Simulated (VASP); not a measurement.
Wanted: the native input for a VASP 6.6.1 run.

* Task: relaxation of cell and atoms
* Functional: PBEsol
* Potentials or basis: VASP PAW PBE potentials, release 64 (Pt)
* Cutoff: 500 eV
* k mesh: 18 × 18 × 18
* Occupations: gaussian, width 0.1 eV
* Spin: no spin polarisation
* Dipole correction: no
* Further INCAR settings: ALGO = Normal; EDIFF = 1e-07; IBRION = 2; EDIFFG = -0.005; NSW = 100; ISIF = 3

The structure of Pt lies in POSCAR:

```
Pt
1.0
   -1.5634467082      1.5634467082      1.5634467082
    1.5634467082     -1.5634467082      1.5634467082
    1.5634467082      1.5634467082     -1.5634467082
Pt
1
Direct
    0.0000000000      0.0000000000      0.0000000000
```

This isn't the form of Pt at room conditions, which is fcc.

The input as run:

INCAR

```
SYSTEM = Pt
ALGO = Normal
EDIFF = 1E-7
EDIFFG = -0.005
ENCUT = 500
GGA = PS
GGA_COMPAT = .False.
IBRION = 2
ISIF = 3
ISMEAR = 0
LASPH = .True.
LCHARG = .False.
LREAL = .False.
LWAVE = .False.
NELM = 120
NELMIN = 4
NSW = 100
PREC = Accurate
SIGMA = 0.1
```

KPOINTS

```
k-points
0
Gamma
  18 18 18
  0 0 0
```

Potentials or basis: VASP PAW PBE potentials, release 64 (Pt).

Run with:

```bash
$ cat potpaw_PBE.64/Pt/POTCAR > POTCAR
$ mpirun -np 1 vasp_std > vasp.out
```

Results of the run:

```yaml
Relaxed_volume: 15.18 Å³/atom
Relaxed_cell: a = 2.701 Å, b = 2.701 Å, c = 2.701 Å, α = 109.47°, β = 109.47°, γ = 109.47°
Space_group_after_relaxing_to_0.1_Å: Im-3m (No. 229)
Energy_gained_by_relaxing: 0.7 meV/atom
Ionic_steps: 3
Pressure_after_relaxing: 0.0 GPa
Band_gap_on_the_k_mesh: zero (bands 5 and 6 overlap by 2.25 eV)
```

Caveat: the PAW data sets were made with another functional, which shifts forces and pressure a little; spin-orbit coupling is left out, which moves the levels of the heavy elements.

Run time: 28 s on 1 thread of Intel Xeon 8481C, with other jobs on the host, peak memory 0.16 GiB.
